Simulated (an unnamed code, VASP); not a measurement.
# Ti: VASP beside the unnamed code

The input POSCAR:

```
Ti
1.0
    3.2579476360      0.0000000000      0.0000000000
   -1.6289738180      2.5418607360      0.0000000000
    0.0000000000      0.0000000000      4.4760739230
Ti
2
Direct
    0.3333333333      0.6666666667      0.2500000000
    0.6666666667      0.3333333333      0.7500000000
```

Contents of INCAR.step1:

```
SYSTEM = Ti
PREC     = Accurate       ! precision mode
ENCUT    = 520            ! plane-wave cutoff, eV
ISMEAR   = 1              ! smearing method
SIGMA    = 0.05           ! smearing width, eV
LREAL    = .False.        ! projectors in reciprocal space
LASPH    = .True.         ! aspherical terms in the spheres
NELM     = 80             ! most SCF steps
NBANDS   = 19             ! bands
GGA      = PE             ! functional
ALGO     = Normal         ! electronic algorithm
EDIFF    = 1E-4           ! SCF threshold, eV
LWAVE    = .True.         ! write WAVECAR
LCHARG   = .False.        ! write CHGCAR
```

INCAR.step2

```
SYSTEM = Ti
PREC     = Accurate       ! precision mode
ENCUT    = 520            ! plane-wave cutoff, eV
EDIFF    = 1E-6           ! SCF threshold, eV
ISMEAR   = 1              ! smearing method
SIGMA    = 0.05           ! smearing width, eV
LREAL    = .False.        ! projectors in reciprocal space
LASPH    = .True.         ! aspherical terms in the spheres
NELM     = 80             ! most SCF steps
ALGO     = Normal         ! electronic algorithm
ISIF     = 2              ! what is computed and relaxed
LWAVE    = .False.        ! write WAVECAR
LCHARG   = .False.        ! write CHGCAR
METAGGA  = R2SCAN         ! meta-GGA
LMIXTAU  = .True.       
NBANDS   = 19             ! bands
ISTART   = 1
```

KPOINTS

```
regular mesh
0
Gamma
  18 18 10
  0 0 0
```

Input for the unnamed code:

```yaml
crystal:
  lattice:
    - [3.257947636, 0.0, 0.0]
    - [-1.628973818, 2.541860736, 0.0]
    - [0.0, 0.0, 4.476073923]
  atoms:
    - { symbol: Ti, position: [0.3333333333, 0.6666666667, 0.25] }
    - { symbol: Ti, position: [0.6666666667, 0.3333333333, 0.75] }
basis:
  ecutwfc: 520.0
kpoints:
  mp_grid: { grid: [18, 18, 10] }
hamiltonian:
  xc: r2scan
scf:
  occupations: { method: cold, width: 0.05 }
output:
  forces: true
  stress: true
  eigenvalues: true
```

Change from the starting cell: normal strain along x +0.1100, normal strain along z -0.0350.

Alike in both runs: task single point; functional r2SCAN; k mesh 18 × 18 × 10; no spin polarisation.

|  | VASP | unnamed code |
| --- | --- | --- |
| version | VASP 6.6.1 | unnamed code |
| potentials or method | VASP PAW PBE potentials, release 64 (Ti_sv) | scalar-relativistic, plane waves, PAW |
| plane-wave cutoff (eV) | 520 | 520 |
| occupations | methfessel-paxton of order 1, width 0.05 eV | cold, width 0.05 eV |
| valence electrons in the cell | 24 | 24 |

```csv
,VASP,unnamed code,unnamed code less VASP
gap on the k mesh at the Fermi level (eV),none,none,-
pressure (GPa),-6.5,-6.8,-0.30
"traceless stress, the component that is largest in VASP (GPa)",-5.89,-5.85,+0.040
rms of the force components (eV/Å),0.265,0.262,-0.0030
```

VASP's potentials were made for PBE, not for r2SCAN. Atom by atom the forces differ by 0.003 eV/Å (rms over components). A gap of «none» marks a metal or a gap that the smearing closes.

Time and hardware:

|  | VASP | unnamed code |
| --- | --- | --- |
| wall time | not given | 34 s |
| run on | 1 core | 1 thread |
| processor | Intel Xeon Platinum 8559C (Emerald Rapids) | Arm Neoverse V2 |
| launch command | `mpirun -np 1 vasp_std > vasp.out` | `dft run input.yaml --threads 1 --pin off --max-ram 2048MiB --backend cpu --events-out ev --progress --plain --runs-dir out` |

Each time is that of a single run on a host shared with other jobs, which can slow it. A run may also have computed things that aren't shown. The unnamed code was a development build.
